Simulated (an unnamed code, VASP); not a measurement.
**Two plane-wave programs on MgMoH4**

File INCAR:

```
SYSTEM = MgMoH4
ALGO = Normal ; EDIFF = 1E-6
EDIFFG = -0.04 ; ENCUT = 600
GGA = PE ; IBRION = 2
ISIF = 3 ; ISMEAR = 0
LASPH = .TRUE. ; LCHARG = .FALSE.
LREAL = .FALSE. ; LWAVE = .FALSE.
NELM = 80 ; NSW = 90
PREC = Accurate ; SIGMA = 0.1
```

File KPOINTS:

```
k-points
0
G
  6 6 4
  0 0 0
```

Contents of POSCAR:

```
MgMoH4
1.0
    3.1650289558      0.0000000000      0.0000000000
    0.0000000000      3.1650289558      0.0000000000
    0.0000000000      0.0000000000      4.5954000880
Mg H Mo
1 4 1
Direct
    0.5000000000      0.5000000000      0.5000000000
    0.5000000000      0.0000000000      0.2260243222
    0.0000000000      0.5000000000      0.7739756778
    0.5000000000      0.0000000000      0.7739756778
    0.0000000000      0.5000000000      0.2260243222
    0.0000000000      0.0000000000      0.0000000000
```

Input for the unnamed code:

```yaml
crystal:
  lattice:
    - [3.1650289558, 0.0, 0.0]
    - [0.0, 3.1650289558, 0.0]
    - [0.0, 0.0, 4.595400088]
  atoms:
    - { symbol: Mg, position: [0.5, 0.5, 0.5] }
    - { symbol: H, position: [0.5, 0.0, 0.2260243222] }
    - { symbol: H, position: [0.0, 0.5, 0.7739756778] }
    - { symbol: H, position: [0.5, 0.0, 0.7739756778] }
    - { symbol: H, position: [0.0, 0.5, 0.2260243222] }
    - { symbol: Mo, position: [0.0, 0.0, 0.0] }
basis:
  ecutwfc: 420
kpoints:
  mp_grid: { grid: [6, 6, 4] }
hamiltonian:
  xc: pbe
scf:
  occupations: { method: gaussian, width: 0.1 }
  lower_state_search: "off"
output:
  forces: true
  stress: true
  eigenvalues: true
relax:
  adjacent_minimum: "off"
  f_tol: 0.04
  max_steps: 70
  cell: { stress_tol: 0.4 }
```

Alike in both runs: task relaxation of cell and atoms; functional PBE; k mesh 6 × 6 × 4; occupations gaussian, width 0.1 eV; no spin polarisation.

```csv
,VASP,unnamed code
version,VASP 6.6.1,unnamed code
potentials or method,"VASP PAW PBE potentials, release 64 (Mg, H, Mo_sv)","scalar-relativistic, plane waves, PAW"
plane-wave cutoff (eV),600,420
valence electrons in the cell,20,28
```

|  | VASP | unnamed code | unnamed code less VASP |
| --- | --- | --- | --- |
| gap on the k mesh at the Fermi level, each at its own relaxed structure (eV) | none | none | - |
| relaxed volume (Å³/atom) | 7.64 | 7.66 | +0.027 |
| relaxed length of the cell vector where the two differ most in proportion (Å) | 3.178 | 3.184 | +0.0059 |

A gap of «none» marks a metal or a gap that the smearing closes. VASP's potentials hold 20 valence electrons a cell and the unnamed code's 28, so a difference there can come from the potentials and not from the codes.

How long it took:

|  | unnamed code | VASP |
| --- | --- | --- |
| wall time | 5.9 s | not given |
| run on | 1 thread | 1 core |
| processor | Arm Neoverse V2 | Intel Xeon Platinum 8488C (Sapphire Rapids) |
| launch command | `dft run input.yaml --threads 1 --pin off --max-ram 2048MiB --backend cpu --events-out ev --progress --plain --runs-dir out` | `mpirun -np 1 vasp_std > vasp.out` |

Each time is that of a single run on a host shared with other jobs, which can slow it. The unnamed code's time covers its whole relaxation, of 4 steps. The unnamed code was a development build.
